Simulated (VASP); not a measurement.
Wanted: the native input for a VASP 6.6.1 run.

```
Task                   : single point
Functional             : PBEsol
Potentials or basis    : VASP PAW PBE potentials, release 64 (Ti_sv, Co)
Cutoff                 : 520 eV
k mesh                 : 16 × 16 × 16
Occupations            : gaussian, width 0.15 eV
Spin                   : collinear spin, ferromagnetic start
Starting moments       : [0.0, 0.4] μB
Dipole correction      : no
Further INCAR settings : ALGO = Normal; EDIFF = 1e-07; NBANDS = 22
```

The structure of TiCo lies in POSCAR:

```
TiCo
1.0
    2.9861109900      0.0000000000      0.0000000000
    0.0000000000      2.8069443306      0.0000000000
    0.0000000000      0.0000000000      2.9861109900
Ti Co
1 1
Direct
    0.0000000000      0.0000000000      0.0000000000
    0.5000000000      0.5000000000      0.5000000000
```

This cell differs from its parent crystal: strain -0.0600 x Voigt [0, 1, 0, 0, 0, 0].

These files were run (other wordings do the same):

INCAR

```
  PREC = Accurate
  ENCUT = 520
  EDIFF = 1E-7
  ISMEAR = 0
  SIGMA = 0.15
  LREAL = F
  LASPH = T
  NELM = 150
  ALGO = Normal
  ISIF = 2
  LWAVE = F
  LCHARG = F
  ISPIN = 2
  MAGMOM = 0 0.4
  LORBIT = 11
  LMAXMIX = 4
  GGA = PS
  NBANDS = 22
```

KPOINTS

```
Automatic mesh
0
Gamma
  16 16 16
```

Potentials or basis: VASP PAW PBE potentials, release 64 (Ti_sv, Co).

Run with:

```console
$ cat potpaw_PBE.64/Ti_sv/POTCAR potpaw_PBE.64/Co/POTCAR > POTCAR
$ mpirun -np 1 vasp_std > vasp.out
```

Results of the run:

| Item | Value |
| --- | --- |
| Pressure | 1.1 GPa |
| Net moment | 0.00 μB per cell |
| Valence electrons inside the program's atomic spheres | Ti 10.38; Co 8.41 |

Caveat: the cell differs from its parent crystal (strain -0.0600 x Voigt [0, 1, 0, 0, 0, 0]); the PAW data sets were made with another functional, which shifts forces and pressure a little.

Wall time 19 min on 1 thread of Intel Xeon 8259CL, on a shared host, peak memory 0.41 GiB.
